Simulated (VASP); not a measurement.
Input of a VASP 6.6.1 run:

Contents of INCAR:

```
ALGO = Normal
EDIFF = 1E-6
EDIFFG = -0.04
ENCUT = 600
GGA = PE
IBRION = 2
ISIF = 3
ISMEAR = 0
ISPIN = 2
LASPH = T
LCHARG = F
LMAXMIX = 4
LORBIT = 11
LREAL = F
LWAVE = F
MAGMOM = 0.72 0.72 0.41
NELM = 150
NSW = 90
PREC = Accurate
SIGMA = 0.1
```

The input KPOINTS:

```
k-points
0
Gamma
  6 6 6
```

File POSCAR:

```
Co2Os
1.0
    3.2225477410      0.0000000000      0.0000000000
   -1.6112738705      2.7908082086      0.0000000000
    0.0000000000      0.0000000000      3.4794950692
Co Os
2 1
Direct
    0.3333333333      0.6666666667      0.5000000000
    0.6666666667      0.3333333333      0.5000000000
    0.0000000000      0.0000000000      0.0000000000
```

Potentials or basis: VASP PAW PBE potentials, release 64 (Co, Os).

Run with:

```bash
$ cat potpaw_PBE.64/Co/POTCAR potpaw_PBE.64/Os/POTCAR > POTCAR
$ mpirun -np 1 vasp_std > vasp.out
```

Estimate the band gap on the k mesh.

zero (filled and empty bands overlap).

What does it give for the net moment?

0.00 μB per cell.

Estimate the relaxed cell.

a = 3.981 Å, b = 3.981 Å, c = 2.549 Å, α = 90.00°, β = 90.00°, γ = 120.00°.

Estimate the space group after relaxing (to 0.1 Å).

P6/mmm (No. 191).

Final structure:
```xyz
3
Lattice="3.9807 0.0000 0.0000 -1.9904 3.4474 0.0000 0.0000 0.0000 2.5486" Properties=species:S:1:pos:R:3 pbc="T T T"
Co    0.0000    2.2983    1.2743
Co    1.9904    1.1491    1.2743
Os    0.0000    0.0000    0.0000
```

Caveat: the moments typed at the start vanished in this run; a cell axis changed by over 15 % at a fixed basis, so the end point is rough; spin-orbit coupling is left out, which moves the levels of the heavy elements.

Cost: the PBE cell relaxation behind this (3 atoms in its input) needed 5.7 min of wall time on one MPI rank of Intel Xeon 6975P-C (Granite Rapids). The host was shared, so the time is rough.
